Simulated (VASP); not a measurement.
# Dy3GaS2 (P-3m1) in VASP: notebook, part 2 of 2

VASP 6.6.1.

### 3 Single point, PBE

This run uses another cell than the first one, of 22.36 Å³/atom.

INCAR

```
ALGO = Normal
EDIFF = 1E-6
ENCUT = 500
GGA = PE
GGA_COMPAT = False
ISIF = 2
ISMEAR = 0
LASPH = True
LCHARG = False
LMAXMIX = 6
LREAL = False
LWAVE = False
NBANDS = 35
NELM = 200
PREC = Accurate
SIGMA = 0.1
```

KPOINTS

```
k-points
0
Gamma
  6 6 2
```

POSCAR

```
Dy3GaS2
1.0
    3.9263467993      0.0000000000      0.0000000000
   -1.9631733997      3.4003160723      0.0000000000
    0.0000000000      0.0000000000     10.0507507509
Dy Ga S
3 1 2
Direct
    0.6666666667      0.3333333333      0.6837952136
    0.3333333333      0.6666666667      0.3162047864
    0.0000000000      0.0000000000      0.0000000000
    0.0000000000      0.0000000000      0.5000000000
    0.6666666667      0.3333333333      0.1555783401
    0.3333333333      0.6666666667      0.8444216599
```

Potentials or basis: VASP PAW PBE potentials, release 64 (Dy_3, Ga_d, S), 4f in core.

Run with:

```sh
$ cat potpaw_PBE.64/Dy_3/POTCAR potpaw_PBE.64/Ga_d/POTCAR potpaw_PBE.64/S/POTCAR > POTCAR
$ mpirun -np 1 vasp_std > vasp.out
```

OUTCAR:

```text
EDIFF = 1E-6
   ENCUT = 500
   GGA = PE
   ISIF = 2
   ISMEAR = 0
   LASPH = True
   LREAL = False
   NELM = 200
   PREC = Accurate

 ion  position               nearest neighbor table
   1  0.667  0.333  0.684-   6 2.78   6 2.78   6 2.78   4 2.92   4 2.92   4 2.92
   2  0.333  0.667  0.316-   5 2.78   5 2.78   5 2.78   4 2.92   4 2.92   4 2.92
   3  0.000  0.000  0.000-   5 2.75   6 2.75   5 2.75   6 2.75   5 2.75   6 2.75
   4  0.000  0.000  0.500-   1 2.92   2 2.92   1 2.92   2 2.92   1 2.92   2 2.92
   5  0.667  0.333  0.156-   3 2.75   3 2.75   3 2.75   2 2.78   2 2.78   2 2.78
   6  0.333  0.667  0.844-   3 2.75   3 2.75   3 2.75   1 2.78   1 2.78   1 2.78

  LATTYP: Found a hexagonal cell.
 ALAT       =     3.9263467993
 C/A-ratio  =     2.5598224672

  Lattice vectors:

 A1 = (   3.9263467993,   0.0000000000,   0.0000000000)
 A2 = (  -1.9631733997,   3.4003160723,   0.0000000000)
 A3 = (   0.0000000000,   0.0000000000,  10.0507507509)

Analysis of symmetry for initial positions (statically):
=====================================================================
 Subroutine PRICEL returns:
 Original cell was already a primitive cell.

 Routine SETGRP: Setting up the symmetry group for a
 hexagonal supercell.

 Subroutine GETGRP returns: Found 12 space group operations
 (whereof 12 operations were pure point group operations)
 out of a pool of 24 trial point group operations.

The static configuration has the point symmetry D_3d.

Analysis of symmetry for dynamics (positions and initial velocities):
=====================================================================
 Subroutine PRICEL returns:
 Original cell was already a primitive cell.

 Routine SETGRP: Setting up the symmetry group for a
 hexagonal supercell.
[... 119 lines left out ...]
   IALGO  =     38    algorithm
   IMIX   =      4    mixing-type and parameters
     AMIX     =   0.40;   BMIX     =  1.00
     AMIX_MAG =   1.60;   BMIX_MAG =  1.00
  volume/ion in A,a.u.               =      22.36       150.92
  Fermi-wavevector in a.u.,A,eV,Ry     =   1.193550  2.255482 19.382324  1.424561
  Thomas-Fermi vector in A             =   2.329561
   LORBIT       =      0    0 simple, 1 ext, 2 COOP (PROOUT), +10 PAW based schemes
   GGA     = PE    functional components
   LHFCALC =     F    Hartree Fock is set to
   AEXX    =    0.0000 exact exchange contribution
   IVDW    =     0    specifies the selected vdW correction
   LEPSILON=     F    determine dielectric tensor
   LRPA    =     F    only Hartree local field effects (RPA)
 non-spin polarized calculation
 Gauss-broadening in eV      SIGMA  =   0.10
  energy-cutoff  :      500.00
  volume of cell :      134.19
 maximum number of plane-waves:      3444
 NGX is ok and might be reduce to    30
   NGX = 15   NGY = 15   NGZ = 37

 number of electron      52.0000013 magnetization

 Free energy of the ion-electron system (eV)
  ---------------------------------------------------
  ext. energy  EPLUGINS =         0.00000000
  ---------------------------------------------------
  free energy    TOTEN  =       -33.86068135 eV

  energy without entropy =      -33.85216030  energy(sigma->0) =      -33.85642083

 E-fermi :   5.4548     XC(G=0): -10.4997

 val. band max:        5.3456574980   @ k =   0.5000   0.0000   0.5000
 cond. band min:       5.5316009837   @ k =   0.3333   0.1667   0.0000
 fundamental gap:      0.1859434857
 Fermi energy:         5.4547703713

 k-point     1 :       0.0000    0.0000    0.0000
  band No.  band energies     occupation
      1     -18.9021      2.00000
      2     -18.7009      2.00000
      3     -18.7009      2.00000
      4     -18.2386      2.00000
      5     -18.1423      2.00000
      6     -17.9897      2.00000
[... 521 lines left out ...]
     34       9.1701      0.00000
     35       9.3032      0.00000

------------------------ aborting loop because EDIFF is reached ----------------------------------------

  FORCE on cell =-STRESS in cart. coord.  units (eV):
  Direction    XX          YY          ZZ          XY          YZ          ZX
  --------------------------------------------------------------------------------------
  -------------------------------------------------------------------------------------
  Total       -0.1018819     -0.1018819      1.2336049      0.0000000     -0.0000000     -0.0000000
  in kB       -1.2164699     -1.2164699     14.7292357      0.0000000     -0.0000000     -0.0000000
  external PRESSURE =       4.0987653 kB  Pullay stress =       0.0000000 kB

 VOLUME and BASIS-vectors are now :
 -----------------------------------------------------------------------------
  energy-cutoff  :      500.00
  volume of cell :      134.19
      direct lattice vectors                 reciprocal lattice vectors
     3.926346799  0.000000000  0.000000000     0.254689677  0.147045154  0.000000000
    -1.963173400  3.400316072  0.000000000     0.000000000  0.294090308  0.000000000
     0.000000000  0.000000000 10.050750751     0.000000000  0.000000000  0.099495055

 POSITION                                       TOTAL-FORCE (eV/Angst)
 -----------------------------------------------------------------------------------
      1.96317      1.13344      6.87266         0.000000      0.000000      0.009030
     -0.00000      2.26688      3.17810        -0.000000     -0.000000     -0.009030
      0.00000      0.00000      0.00000        -0.000000      0.000000      0.000000
      0.00000      0.00000      5.02538        -0.000000      0.000000      0.000000
      1.96317      1.13344      1.56368         0.000000      0.000000      0.066410
     -0.00000      2.26688      8.48707        -0.000000     -0.000000     -0.066410
 -----------------------------------------------------------------------------------
    total drift:                               -0.000000     -0.000000      0.000000

  FREE ENERGIE OF THE ION-ELECTRON SYSTEM (eV)
  ---------------------------------------------------
  free  energy   TOTEN  =       -33.8606813502 eV

  energy  without entropy=      -33.8521603023  energy(sigma->0) =      -33.85642083
```

Run time: 68 s. Hardware: 1 thread of Intel Xeon Platinum 8488C (Sapphire Rapids), shared host; peak memory 0.28 GiB.

Results:

```yaml
Free_energy: -33.8607 eV
Pressure: 0.4 GPa
Largest_force: 0.066 eV/Å
Band_gap_on_the_k_mesh: zero (bands 26 and 27 overlap by 0.46 eV)
```

Forces on the atoms (eV/Å):
```
Dy   0.000  0.000  0.009
Dy   0.000  0.000 -0.009
Dy   0.000  0.000  0.000
Ga   0.000  0.000  0.000
S    0.000  0.000  0.066
S    0.000  0.000 -0.066
```

Levels at points of the mesh, in eV from the Fermi level:
```csv
k point,band 23,band 24,band 25,band 26,band 27,band 28,band 29,band 30
"(0.00, 0.00, 0.00)",-3.91,-0.84,0.19,0.34,0.34,1.16,1.16,1.19
"(0.50, 0.00, 0.00)",-4.32,-2.08,-1.73,-0.83,0.67,1.13,1.59,2.52
"(0.00, 0.00, 0.50)",-3.88,-1.75,0.24,0.24,0.42,0.73,0.73,0.75
"(0.50, 0.00, 0.50)",-4.30,-2.43,-1.65,-0.22,-0.11,0.55,2.81,3.03
```

Caveat: spin-orbit coupling is left out, which moves the levels of the heavy elements; the 4f electrons are frozen in the core, so they carry no moment and show no levels; the run has no spin polarisation. With open d or f shells a metallic result of PBE can be an artefact of self-interaction; +U or a hybrid may open a gap.

### 4 Single point, PBE

This run uses another cell than the first one, of 22.36 Å³/atom.

INCAR

```
SYSTEM = Dy3GaS2
PREC = Accurate ; ENCUT = 500
EDIFF = 1E-6 ; ISMEAR = 0
SIGMA = 0.1 ; LREAL = .FALSE.
LASPH = .TRUE. ; NELM = 200
ALGO = Normal ; ISIF = 2
LWAVE = .FALSE. ; LCHARG = .FALSE.
GGA = PE ; NBANDS = 35
GGA_COMPAT = .FALSE. ; LMAXMIX = 6
```

KPOINTS

```
regular mesh
0
G
  6 6 2
  0 0 0
```

POSCAR

```
Dy3GaS2
1.0
    3.9152024108      0.0000000000      0.0000000000
   -1.9576012054      3.3906647487      0.0000000000
    0.0000000000      0.0000000000     10.1064090117
Dy Ga S
3 1 2
Direct
    0.6666666667      0.3333333333      0.8099239470
    0.3333333333      0.6666666667      0.1900760530
    0.0000000000      0.0000000000      0.5000000000
    0.0000000000      0.0000000000      0.0000000000
    0.6666666667      0.3333333333      0.3487394286
    0.3333333333      0.6666666667      0.6512605714
```

Run with:

```sh
$ cat potpaw_PBE.64/Dy_3/POTCAR potpaw_PBE.64/Ga_d/POTCAR potpaw_PBE.64/S/POTCAR > POTCAR
$ mpirun -np 1 vasp_std > vasp.out
```

Wall time 65 s (1 thread of Intel Xeon Platinum 8488C (Sapphire Rapids), shared host); peak memory 0.28 GiB.

The run converged. Its results:

* Free energy: -33.8350 eV
* Pressure: 0.7 GPa
* Largest force: 0.314 eV/Å
* Band gap on the k mesh: zero (bands 26 and 27 overlap by 0.48 eV)

Forces in eV/Å, atoms in the order of the input:
```
Dy   0.000  0.000  0.259
Dy   0.000  0.000 -0.259
Dy   0.000  0.000  0.000
Ga   0.000  0.000  0.000
S    0.000  0.000 -0.314
S    0.000  0.000  0.314
```

Stress tensor (GPa, compression positive):
```
0.18 0.00 0.00
0.00 0.18 0.00
0.00 0.00 1.68
```

Levels at points of the mesh, in eV from the Fermi level:
| k point | band 22 | band 23 | band 24 | band 25 | band 26 | band 27 | band 28 | band 29 | band 30 | band 31 |
| --- | --- | --- | --- | --- | --- | --- | --- | --- | --- | --- |
| (0.00, 0.00, 0.00) | -3.98 | -3.98 | -0.88 | 0.16 | 0.27 | 0.27 | 1.10 | 1.12 | 1.28 | 1.28 |
| (0.50, 0.00, 0.00) | -4.78 | -4.39 | -2.10 | -1.80 | -0.84 | 0.79 | 0.93 | 1.67 | 2.48 | 2.89 |
| (0.00, 0.00, 0.50) | -3.96 | -3.96 | -1.76 | 0.22 | 0.22 | 0.40 | 0.65 | 0.74 | 0.74 | 1.59 |
| (0.50, 0.00, 0.50) | -4.54 | -4.38 | -2.43 | -1.72 | -0.22 | -0.21 | 0.65 | 2.77 | 2.96 | 3.06 |

Caveat: spin-orbit coupling is left out, which moves the levels of the heavy elements; the 4f electrons are frozen in the core, so they carry no moment and show no levels; the run has no spin polarisation. Spin polarisation is off, so any magnetic state and its effect on volume and gap are missing.

### 5 The runs side by side

| cell | k mesh | smearing | gap on the mesh (eV) | pressure (GPa) | largest force (eV/Å) |
| --- | --- | --- | --- | --- | --- |
| a = 4.287, b = 4.287, c = 10.713 Å, angles 90.0, 90.0, 120.0°, 6 atoms, atomic positions A | 4 × 4 × 2 | gaussian 0.2 eV | none | 0.5 | 0.05 |
| a = 3.926, b = 3.926, c = 10.051 Å, angles 90.0, 90.0, 120.0°, 6 atoms, atomic positions B | 6 × 6 × 2 | gaussian 0.1 eV | none | 0.4 | 0.07 |
| a = 3.915, b = 3.915, c = 10.106 Å, angles 90.0, 90.0, 120.0°, 6 atoms, atomic positions C | 6 × 6 × 2 | gaussian 0.1 eV | none | 0.7 | 0.31 |

Alike in all rows: task single point; level PBE; potentials or basis VASP PAW PBE potentials, release 64 (Dy_3, Ga_d, S), 4f in core; no spin polarisation; cutoff (eV) 500.

Caveats: some runs use coarse meshes; spin-orbit coupling is left out, which moves the levels of the heavy elements; the 4f electrons are frozen in the core, so they carry no moment and show no levels; the run has no spin polarisation.

Total energies depend on the potentials used, so only differences within one code and one set of settings carry meaning.
